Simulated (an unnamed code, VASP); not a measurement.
**SnTe in VASP and in the unnamed code**

```
CELL_PARAMETERS angstrom
0.00000 2.89164 2.89164
2.89164 0.00000 2.89164
2.89164 2.89164 0.00000
ATOMIC_POSITIONS crystal
Sn 0.00000 0.00000 0.00000
Te 0.50000 0.50000 0.50000
```

Alike in both runs: task relaxation of cell and atoms; functional r2SCAN; k mesh 13 × 13 × 13; occupations fermi-dirac, width 0.08 eV; no spin polarisation.

|  | VASP | unnamed code |
| --- | --- | --- |
| version | VASP 6.6.1 | unnamed code |
| potentials or method | VASP PAW PBE potentials, release 64 (Sn_d, Te) | PAW with the unnamed code's default frozen-core files, scalar-relativistic |
| plane-wave cutoff (eV) | 600 | 500 |
| valence electrons in the cell | 20 | 30 |

The unnamed code gave:

| Quantity | Value |
| --- | --- |
| relaxed volume (Å³/atom) | 32.28 |
| relaxed length of the cell vector where the two differ most in proportion (Å) | 4.503 |

Which values does VASP return?

Relaxed volume (Å³/atom): 32.30; relaxed length of the cell vector where the two differ most in proportion (Å): 4.504.

VASP's potentials were made for PBE, not for r2SCAN. VASP's potentials hold 20 valence electrons a cell and the unnamed code's 30, so a difference there can come from the potentials and not from the codes.

Spin-orbit coupling is off throughout. Noted on VASP's run: the volume moved by over 15 %.

Run times:

|  | VASP | unnamed code |
| --- | --- | --- |
| wall time | not given | 40 s |
| run on | 1 core | 1 thread |
| processor | virtual AMD Turin | Intel Xeon Platinum 8488C (Sapphire Rapids) |
| launch command | `mpirun -np 1 vasp_std > vasp.out` | `dft run input.yaml --threads 1 --pin off --max-ram 2048MiB --backend cpu --events-out ev --progress --plain --runs-dir out` |

Each time is that of a single run on a shared host, so it is rough. The unnamed code's time covers its whole relaxation, of 6 steps. The unnamed code was a development build.
